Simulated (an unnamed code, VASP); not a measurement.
## Two plane-wave programs on ZnS

```
CELL_PARAMETERS angstrom
0.00000 2.70465 2.70465
2.70465 0.00000 2.70465
2.70465 2.70465 0.00000
ATOMIC_POSITIONS crystal
Zn 0.95840 0.95840 0.92395
S 0.75000 0.75000 0.75000
```

Alike in both runs: task single point; functional r2SCAN; k mesh 8 × 8 × 8; occupations gaussian, width 0.05 eV; no spin polarisation.

|  | VASP | unnamed code |
| --- | --- | --- |
| version | VASP 6.6.1 | unnamed code |
| potentials or method | VASP PAW PBE potentials, release 64 (Zn, S) | scalar-relativistic, plane waves, PAW |
| plane-wave cutoff (eV) | 520 | 500 |
| valence electrons in the cell | 18 | 18 |

```tsv
	VASP	unnamed code	unnamed code less VASP
gap on the k mesh at the Fermi level (eV)	2.47	2.46	-0.012
least direct gap on the mesh (eV)	2.47	2.46	-0.012
pressure (GPa)	15.8	15.4	-0.43
traceless stress, the component that is largest in VASP (GPa)	20.54	20.17	-0.376
rms of the force components (eV/Å)	5.368	5.286	-0.0820
```

VASP's potentials were made for PBE, not for r2SCAN. Atom by atom the forces differ by 0.082 eV/Å (rms over components). With one functional, cell and mesh, what is left measures potentials, basis and numerics.

Run times:

- unnamed code: 21 s of wall time on 1 thread of an Arm Neoverse V1, started by `dft run input.yaml --threads 1 --pin off --max-ram 2560MiB --backend cpu --events-out ev --progress --plain --runs-dir out`.

Each run was timed once on a host shared with other jobs, which can slow it. A run may also have computed things that aren't shown. The unnamed code was a development build. These times show the scale of the cost.
